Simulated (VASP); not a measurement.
Wanted: the native input for a VASP 6.6.1 run.

| Item | Value |
| --- | --- |
| Task | single point |
| Functional | PBE |
| Potentials or basis | VASP PAW PBE potentials, release 64 (Y_sv, Cd, C, N) |
| Cutoff | 520 eV |
| k mesh | 4 × 4 × 4 |
| Occupations | gaussian, width 0.1 eV |
| Spin | collinear spin, ferromagnetic start |
| Starting moments | [0.0, 0.0, 1.0, 1.0, 1.0, 1.0, 1.0, 1.0, 1.0, 1.0] μB |
| Dipole correction | no |
| Further INCAR settings | ALGO = Normal; EDIFF = 1e-06; NBANDS = 44 |

The structure of YCdC4N4 lies in POSCAR:

```
YCdC4N4
1.0
    6.2134436000      0.0000000000      0.0000000000
    0.0000000000      6.2134436000      0.0000000000
    0.0000000000      0.0000000000      6.2134436000
Y Cd C N
1 1 4 4
Direct
    0.5000000000      0.5000000000      0.5000000000
    0.0000000000      0.0000000000      0.0000000000
    0.1859319800      0.1859319800      0.1859319800
    0.1859319800      0.8140680200      0.8140680200
    0.8140680200      0.1859319800      0.8140680200
    0.8140680200      0.8140680200      0.1859319800
    0.2946478300      0.2946478300      0.2946478300
    0.2946478300      0.7053521700      0.7053521700
    0.7053521700      0.2946478300      0.7053521700
    0.7053521700      0.7053521700      0.2946478300
```

The input as run:

INCAR

```
PREC = Accurate ; ENCUT = 520
EDIFF = 1E-6 ; ISMEAR = 0
SIGMA = 0.1 ; LREAL = False
LASPH = True ; NELM = 150
ALGO = Normal ; ISIF = 2
LWAVE = False ; LCHARG = False
ISPIN = 2 ; MAGMOM = 0 0 1 1 1 1 1 1 1 1
LORBIT = 11 ; LMAXMIX = 4
GGA = PE ; NBANDS = 44
```

KPOINTS

```
regular mesh
0
Gamma
  4 4 4
```

Potentials or basis: VASP PAW PBE potentials, release 64 (Y_sv, Cd, C, N).

Launch:

```console
$ cat potpaw_PBE.64/Y_sv/POTCAR potpaw_PBE.64/Cd/POTCAR potpaw_PBE.64/C/POTCAR potpaw_PBE.64/N/POTCAR > POTCAR
$ mpirun -np 1 vasp_std > vasp.out
```

Results of the run:

```json
{
  "Pressure": "8.0 GPa",
  "Largest force": "1.725 eV/Å",
  "Band gap on the k mesh": "zero (filled and empty bands overlap)",
  "Net moment": "1.00 μB per cell",
  "Site moments": "Y +0.35; Cd +0.02; C +0.06; N -0.01 μB",
  "Valence electrons inside the program's atomic spheres": "Y 9.88; Cd 10.77; C 2.60; N 3.93"
}
```

Caveat: the cell stands under pressure; forces of over 1 eV/Å act on the atoms, so gaps and moduli don't describe the material at rest.

It took 3.2 min on 1 thread of AMD EPYC 9R45 96-Core Processor (Zen 5), with other jobs on the host, peak memory 0.48 GiB.
